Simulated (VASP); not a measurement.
# InP (Imm2) in VASP: further runs

The runs below take InP through single point, with PBE.

Program: VASP 6.6.1. These are calculated values, not measurements. Logs are shortened: lines on timing, memory, paths and dates and some standing lists are left out, and cuts for length are marked.

## Step 1: The cell of the first run

It takes space group Imm2 (No. 44, orthorhombic). The conventional cell has a = 4.103 Å, b = 4.186 Å, c = 5.861 Å, α = 90.00°, β = 90.00°, γ = 90.00°. In (site symmetry mm2) has 4 P at 2.52 to 2.55 Å within 3.3 Å. P (site symmetry mm2) has 4 In at 2.52 to 2.55 Å within 3.3 Å.

## Step 2: Single point, PBE (strain -0.0200 x Voigt [0, 0, 0, 0, 0, 1])

INCAR reads:

```
SYSTEM = InP
ALGO = Normal
EDIFF = 1E-7
ENCUT = 520
GGA = PE
ISIF = 2
ISMEAR = 0
LASPH = .TRUE.
LCHARG = .FALSE.
LREAL = .FALSE.
LWAVE = .FALSE.
NBANDS = 16
NELM = 60
PREC = Accurate
SIGMA = 0.05
```

KPOINTS reads:

```
k-points
0
G
  8 8 8
  0 0 0
```

POSCAR reads:

```
InP
1.0
   -0.0293050000      2.9305000000      2.9305000000
    2.9305000000     -0.0293050000      2.9305000000
    2.9011950000      2.9011950000      0.0000000000
In P
1 1
Direct
    0.0000000000      0.0000000000      0.0000000000
    0.7500000000      0.7500000000      0.7500000000
```

Potentials or basis: VASP PAW PBE potentials, release 64 (In_d, P).

Launch:

```sh
$ cat potpaw_PBE.64/In_d/POTCAR potpaw_PBE.64/P/POTCAR > POTCAR
$ mpirun -np 1 vasp_std > vasp.out
```

OUTCAR:

```text
SYSTEM = InP
   EDIFF = 1E-7
   ENCUT = 520
   GGA = PE
   ISIF = 2
   ISMEAR = 0
   LASPH = .TRUE.
   LREAL = .FALSE.
   NELM = 60
   PREC = Accurate

 ion  position               nearest neighbor table
   1  0.000  0.000  0.000-   2 2.52   2 2.52   2 2.55   2 2.55
   2  0.750  0.750  0.750-   1 2.52   1 2.52   1 2.55   1 2.55

  LATTYP: Found a body centered orthorhombic cell.
 ALAT       =     4.1029093161
 B/A-ratio  =     1.0202020202
 C/A-ratio  =     1.4284985479

  Lattice vectors:

 A1 = (   0.0293050000,  -2.9305000000,  -2.9305000000)
 A2 = (  -0.0293050000,   2.9305000000,  -2.9305000000)
 A3 = (   2.9305000000,  -0.0293050000,   2.9305000000)

Analysis of symmetry for initial positions (statically):
=====================================================================
 Subroutine PRICEL returns:
 Original cell was already a primitive cell.

 Routine SETGRP: Setting up the symmetry group for a
 body centered orthorhombic supercell.

 Subroutine GETGRP returns: Found  4 space group operations
 (whereof  4 operations were pure point group operations)
 out of a pool of  8 trial point group operations.

The static configuration has the point symmetry C_2v.

Analysis of symmetry for dynamics (positions and initial velocities):
=====================================================================
 Subroutine PRICEL returns:
 Original cell was already a primitive cell.

 Routine SETGRP: Setting up the symmetry group for a
 body centered orthorhombic supercell.

 Subroutine GETGRP returns: Found  4 space group operations
 (whereof  4 operations were pure point group operations)
 out of a pool of  8 trial point group operations.

The dynamic configuration has the point symmetry C_2v.

 Subroutine INISYM returns: Found  4 space group operations
 (whereof  4 operations are pure point group operations),
 and found     1 'primitive' translations

----------------------------------------------------------------------------------------

                                     Primitive cell

  volume of cell :      50.3282

  direct lattice vectors                    reciprocal lattice vectors
    -0.029305000  2.930500000  2.930500000    -0.168930048  0.168930048  0.170619348
     2.930500000 -0.029305000  2.930500000     0.168930048 -0.168930048  0.170619348
     2.901195000  2.901195000  0.000000000     0.172342776  0.172342776 -0.170619348

  length of vectors
     4.144456452  4.144456452  4.102909316     0.293573984  0.293573984  0.297514751

  position of ions in fractional coordinates (direct lattice)
     0.000000000  0.000000000  0.000000000
     0.750000000  0.750000000  0.750000000

  ion indices of the primitive-cell ions
   primitive index   ion index
                 1           1
                 2           2

----------------------------------------------------------------------------------------

 KPOINTS: k-points

Automatic generation of k-mesh.
 Grid dimensions read from file:
 generate k-points for:    8    8    8

 Generating k-lattice:

  Cartesian coordinates                     Fractional coordinates (reciprocal lattice)
    -0.021116256  0.021116256  0.021327419     0.125000000  0.000000000  0.000000000
     0.021116256 -0.021116256  0.021327419     0.000000000  0.125000000  0.000000000
     0.021542847  0.021542847 -0.021327419     0.000000000  0.000000000  0.125000000

  Length of vectors
     0.036696748  0.036696748  0.037189344

  Shift w.r.t. Gamma in fractional coordinates (k-lattice)
     0.000000000  0.000000000  0.000000000

 Subroutine IBZKPT returns following result:
 ===========================================

 Found     95 irreducible k-points:

 Following reciprocal coordinates:
            Coordinates               Weight
  0.000000  0.000000  0.000000      1.000000
  0.125000  0.000000  0.000000      4.000000
  0.250000  0.000000  0.000000      4.000000
  0.375000  0.000000  0.000000      4.000000
  0.500000  0.000000  0.000000      2.000000
  0.125000  0.125000  0.000000      2.000000
[... 16 lines left out ...]
  0.125000  0.000000  0.125000      4.000000
  0.250000  0.000000  0.125000      8.000000
 [... further k-points ...]
   k-points           NKPTS =     95   k-points in BZ     NKDIM =     95   number of bands    NBANDS=     16
   number of dos      NEDOS =    301   number of ions     NIONS =      2
   total plane-waves  NPLWV =  32768
   dimension x,y,z NGX =    32 NGY =   32 NGZ =   32
   dimension x,y,z NGXF=    64 NGYF=   64 NGZF=   64
   ions per type =               1   1
   NGX,Y,Z   is equivalent  to a cutoff of  12.84, 12.84, 12.97 a.u.
   NGXF,Y,Z  is equivalent  to a cutoff of  25.67, 25.67, 25.93 a.u.
 SYSTEM =  InP
   PREC   = accura    normal or accurate (medium, high low for compatibility)
   ISTART =      0    job   : 0-new  1-cont  2-samecut
   ICHARG =      2    charge: 1-file 2-atom 10-const
   ISPIN  =      1    spin polarized calculation?
   LNONCOLLINEAR =      F non collinear calculations
   LSORBIT =      F    spin-orbit coupling
   LASPH  =      T    aspherical Exc in radial PAW
   ENCUT  =  520.0 eV  38.22 Ry    6.18 a.u.   7.71  7.71  7.63*2*pi/ulx,y,z
   NELM   =     60;   NELMIN=  2; NELMDL= -5     # of ELM steps
   EDIFF  = 0.1E-06   stopping-criterion for ELM
   LREAL  =      F    real-space projection
   EDIFFG = 0.1E-05   stopping-criterion for IOM
   NSW    =      0    number of steps for IOM
   IBRION =     -1    ionic relax: 0-MD 1-quasi-New 2-CG
   NFREE  =      0    steps in history (QN), initial steepest desc. (CG)
   ISIF   =      2    stress and relaxation
   ISYM   =      2    0-nonsym 1-usesym 2-fastsym
   POTIM  = 0.5000    time-step for ionic-motion
   TEBEG  =    0.0;   TEEND  =   0.0 temperature during run
   PSTRESS=    0.0 pullay stress
   NELECT =      18.0000    total number of electrons
   NUPDOWN=      -1.0000    fix difference up-down
   EMIN   =  10.00;   EMAX   =-10.00  energy-range for DOS
   EFERMI =   0.00;   METHOD = LEGACY
   ISMEAR =     0;   SIGMA  =   0.05  broadening in eV -4-tet -1-fermi 0-gaus
   EFERMI_NEDOS =   21; number of points for ismear=-14 and -15
   IALGO  =     38    algorithm
   IMIX   =      4    mixing-type and parameters
     AMIX     =   0.40;   BMIX     =  1.00
     AMIX_MAG =   1.60;   BMIX_MAG =  1.00
  volume/ion in A,a.u.               =      25.16       169.82
  Fermi-wavevector in a.u.,A,eV,Ry     =   1.162060  2.195974 18.373071  1.350383
  Thomas-Fermi vector in A             =   2.298625
   LORBIT       =      0    0 simple, 1 ext, 2 COOP (PROOUT), +10 PAW based schemes
   GGA     = PE    functional components
   LHFCALC =     F    Hartree Fock is set to
   AEXX    =    0.0000 exact exchange contribution
   IVDW    =     0    specifies the selected vdW correction
   LEPSILON=     F    determine dielectric tensor
   LRPA    =     F    only Hartree local field effects (RPA)
 non-spin polarized calculation
 Gauss-broadening in eV      SIGMA  =   0.05
  energy-cutoff  :      520.00
  volume of cell :       50.33
 maximum number of plane-waves:      1371
   NGX = 15   NGY = 15   NGZ = 15

 number of electron      18.0000003 magnetization

 Free energy of the ion-electron system (eV)
  ---------------------------------------------------
  ext. energy  EPLUGINS =         0.00000000
  ---------------------------------------------------
  free energy    TOTEN  =        -8.37614187 eV

  energy without entropy =       -8.37614187  energy(sigma->0) =       -8.37614187

 E-fermi :   5.4570     XC(G=0):  -9.2830

 val. band max:        5.2203642196   @ k =   0.0000   0.0000   0.0000
 cond. band min:       5.8985584939   @ k =   0.0000   0.0000   0.0000
 fundamental gap:      0.6781942742
 Fermi energy:         5.4569525187

 k-point     1 :       0.0000    0.0000    0.0000
  band No.  band energies     occupation
      1      -9.0021      2.00000
      2      -8.9975      2.00000
      3      -8.9915      2.00000
      4      -8.8446      2.00000
      5      -8.8444      2.00000
      6      -6.3279      2.00000
[... 8 lines left out ...]
     15      14.6406      0.00000
     16      14.6436      0.00000

 k-point     2 :       0.1250    0.0000    0.0000
  band No.  band energies     occupation
      1      -9.0129      2.00000
      2      -8.9948      2.00000
      3      -8.9876      2.00000
      4      -8.8446      2.00000
      5      -8.8441      2.00000
      6      -6.1528      2.00000
[... 8 lines left out ...]
     15      14.0594      0.00000
     16      14.5496      0.00000

 k-point     3 :       0.2500    0.0000    0.0000
  band No.  band energies     occupation
      1      -9.0547      2.00000
      2      -8.9792      2.00000
      3      -8.9732      2.00000
      4      -8.8424      2.00000
      5      -8.8411      2.00000
      6      -5.6647      2.00000
[... 8 lines left out ...]
     15      13.8762      0.00000
     16      14.3725      0.00000

 k-point     4 :       0.3750    0.0000    0.0000
  band No.  band energies     occupation
      1      -9.0941      2.00000
      2      -8.9672      2.00000
      3      -8.9622      2.00000
      4      -8.8364      2.00000
      5      -8.8344      2.00000
      6      -5.0152      2.00000
[... 8 lines left out ...]
     15      14.6448      0.00000
     16      14.8073      0.00000

 k-point     5 :       0.5000    0.0000    0.0000
  band No.  band energies     occupation
      1      -9.1097      2.00000
      2      -8.9633      2.00000
      3      -8.9589      2.00000
      4      -8.8327      2.00000
      5      -8.8303      2.00000
      6      -4.6482      2.00000
[... 8 lines left out ...]
     15      15.7093      0.00000
     16      15.9062      0.00000

 k-point     6 :       0.1250    0.1250    0.0000
  band No.  band energies     occupation
      1      -9.0303      2.00000
      2      -8.9877      2.00000
      3      -8.9764      2.00000
      4      -8.8507      2.00000
      5      -8.8393      2.00000
      6      -6.0906      2.00000
[... 8 lines left out ...]
     15      14.7843      0.00000
     16      14.9751      0.00000

 k-point     7 :       0.2500    0.1250    0.0000
  band No.  band energies     occupation
      1      -9.0647      2.00000
      2      -8.9713      2.00000
      3      -8.9632      2.00000
      4      -8.8549      2.00000
      5      -8.8340      2.00000
      6      -5.7025      2.00000
[... 8 lines left out ...]
     15      14.7092      0.00000
     16      15.5819      0.00000

 k-point     8 :       0.3750    0.1250    0.0000
  band No.  band energies     occupation
      1      -9.0985      2.00000
      2      -8.9577      2.00000
      3      -8.9547      2.00000
      4      -8.8517      2.00000
      5      -8.8288      2.00000
      6      -5.0900      2.00000
[... 8 lines left out ...]
     15      15.2090      0.00000
     16      15.3374      0.00000

 k-point     9 :       0.5000    0.1250    0.0000
  band No.  band energies     occupation
      1      -9.1157      2.00000
      2      -8.9531      2.00000
      3      -8.9525      2.00000
      4      -8.8427      2.00000
      5      -8.8285      2.00000
      6      -4.5759      2.00000
[... 8 lines left out ...]
     15      15.8135      0.00000
     16      15.9230      0.00000
[... 172 lines left out ...]
 k-point    19 :       0.5000    0.3750    0.0000
  band No.  band energies     occupation
      1      -9.1690      2.00000
      2      -8.9081      2.00000
      3      -8.9016      2.00000
      4      -8.8836      2.00000
      5      -8.8140      2.00000
      6      -4.0959      2.00000
[... 8 lines left out ...]
     15      16.0851      0.00000
     16      17.2029      0.00000

 k-point    20 :      -0.3750    0.3750    0.0000
  band No.  band energies     occupation
      1      -9.1543      2.00000
      2      -8.9177      2.00000
      3      -8.9146      2.00000
      4      -8.8713      2.00000
      5      -8.8230      2.00000
      6      -3.9925      2.00000
[... 8 lines left out ...]
     15      15.1277      0.00000
     16      18.0928      0.00000

 k-point    21 :       0.5000    0.5000    0.0000
  band No.  band energies     occupation
      1      -9.1827      2.00000
      2      -8.9003      2.00000
      3      -8.8960      2.00000
      4      -8.8840      2.00000
      5      -8.8093      2.00000
      6      -3.9513      2.00000
[... 8 lines left out ...]
     15      15.9579      0.00000
     16      16.9838      0.00000

 k-point    22 :       0.0000    0.0000    0.1250
  band No.  band energies     occupation
      1      -9.0208      2.00000
      2      -8.9901      2.00000
      3      -8.9838      2.00000
      4      -8.8446      2.00000
      5      -8.8445      2.00000
      6      -6.1459      2.00000
[... 8 lines left out ...]
     15      13.9983      0.00000
     16      14.5652      0.00000

 k-point    23 :       0.1250    0.0000    0.1250
  band No.  band energies     occupation
      1      -9.0310      2.00000
      2      -8.9823      2.00000
      3      -8.9810      2.00000
      4      -8.8506      2.00000
      5      -8.8394      2.00000
      6      -6.0904      2.00000
[... 8 lines left out ...]
     15      14.7807      0.00000
     16      14.9699      0.00000

 k-point    24 :       0.2500    0.0000    0.1250
  band No.  band energies     occupation
      1      -9.0622      2.00000
      2      -8.9716      2.00000
      3      -8.9658      2.00000
      4      -8.8544      2.00000
      5      -8.8345      2.00000
      6      -5.7082      2.00000
[... 8 lines left out ...]
     15      14.6836      0.00000
     16      15.6682      0.00000

 [... further k-points ...]

------------------------ aborting loop because EDIFF is reached ----------------------------------------

  FORCE on cell =-STRESS in cart. coord.  units (eV):
  Direction    XX          YY          ZZ          XY          YZ          ZX
  --------------------------------------------------------------------------------------
  -------------------------------------------------------------------------------------
  Total        1.0451786      1.0451786      1.0421657      0.4545485      0.0000000      0.0000000
  in kB       33.2727996     33.2727996     33.1768849     14.4703522      0.0000000      0.0000000
  external PRESSURE =      33.2408280 kB  Pullay stress =       0.0000000 kB

 VOLUME and BASIS-vectors are now :
 -----------------------------------------------------------------------------
  energy-cutoff  :      520.00
  volume of cell :       50.33
      direct lattice vectors                 reciprocal lattice vectors
    -0.029305000  2.930500000  2.930500000    -0.168930048  0.168930048  0.170619348
     2.930500000 -0.029305000  2.930500000     0.168930048 -0.168930048  0.170619348
     2.901195000  2.901195000  0.000000000     0.172342776  0.172342776 -0.170619348

 POSITION                                       TOTAL-FORCE (eV/Angst)
 -----------------------------------------------------------------------------------
      0.00000      0.00000      0.00000         0.000000      0.000000      0.174133
      4.35179      4.35179      4.39575        -0.000000     -0.000000     -0.174133
 -----------------------------------------------------------------------------------
    total drift:                               -0.000000     -0.000000      0.000069

  FREE ENERGIE OF THE ION-ELECTRON SYSTEM (eV)
  ---------------------------------------------------
  free  energy   TOTEN  =        -8.3761418653 eV

  energy  without entropy=       -8.3761418653  energy(sigma->0) =       -8.37614187
```

Run time: 50 s. Hardware: 1 thread of Intel Xeon Platinum 8259CL at 2.50GHz (Skylake/Cascade Lake), shared host; peak memory 0.22 GiB.

What came out:

```yaml
Free_energy: -8.3761 eV
Pressure: 3.3 GPa
Largest_force: 0.174 eV/Å
Band_gap_on_the_k_mesh: 0.68 eV, direct
```

Forces on the atoms (eV/Å):
```
In   0.000  0.000  0.174
P    0.000  0.000 -0.174
```

Caveat: the cell differs from its parent crystal (strain -0.0200 x Voigt [0, 0, 0, 0, 0, 1]); spin-orbit coupling is left out, which moves the levels of the heavy elements.

## Step 3: Single point, PBE (strain +0.0150 x Voigt [0, 0, 0, 0, 0, 1])

INCAR reads:

```
SYSTEM = InP
PREC = Accurate ; ENCUT = 520
EDIFF = 1E-7 ; ISMEAR = 0
SIGMA = 0.05 ; LREAL = .FALSE.
LASPH = .TRUE. ; NELM = 100
ALGO = Normal ; ISIF = 2
LWAVE = .FALSE. ; LCHARG = .TRUE.
GGA = PE ; LELF = .TRUE.
LVHAR = .TRUE. ; NBANDS = 16
```

KPOINTS reads:

```
regular mesh
0
G
  8 8 8
  0 0 0
```

POSCAR reads:

```
InP
1.0
    0.0219787500      2.9305000000      2.9305000000
    2.9305000000      0.0219787500      2.9305000000
    2.9524787500      2.9524787500      0.0000000000
In P
1 1
Direct
    0.0000000000      0.0000000000      0.0000000000
    0.7500000000      0.7500000000      0.7500000000
```

Potentials or basis: VASP PAW PBE potentials, release 64 (In_d, P).

Launch:

```sh
$ cat potpaw_PBE.64/In_d/POTCAR potpaw_PBE.64/P/POTCAR > POTCAR
$ mpirun -np 1 vasp_std > vasp.out
```

Run time: 64 s. Hardware: 1 thread of Intel Xeon Platinum 8259CL at 2.50GHz (Skylake/Cascade Lake), shared host; peak memory 0.22 GiB.

It converged, with:

```yaml
Free_energy: -8.3782 eV
Pressure: 3.3 GPa
Largest_force: 0.131 eV/Å
Band_gap_on_the_k_mesh: 0.69 eV, direct
```

Forces in eV/Å, atoms in the order of the input:
```
In   0.000  0.000 -0.131
P    0.000  0.000  0.131
```

Stress tensor (GPa, compression positive):
```
 3.31 -1.09  0.00
-1.09  3.31  0.00
 0.00  0.00  3.30
```

Levels at points of the mesh, in eV from the valence-band top:
```
           k point  band 7  band 8  band 9  band 10  band 11  band 12
(0.00, 0.00, 0.00)   -0.04   -0.02    0.00     0.69     3.97     4.07
(0.50, 0.00, 0.00)   -5.76   -1.02   -1.02     1.43     4.71     4.81
(0.50, 0.50, 0.00)   -5.77   -2.41   -2.28     1.73     2.26     9.19
(0.00, 0.00, 0.50)   -5.74   -0.97   -0.96     1.53     4.77     4.87
(0.50, 0.00, 0.50)   -5.77   -2.34   -2.34     1.74     2.25     9.15
```

Caveat: the cell differs from its parent crystal (strain +0.0150 x Voigt [0, 0, 0, 0, 0, 1]); spin-orbit coupling is left out, which moves the levels of the heavy elements.
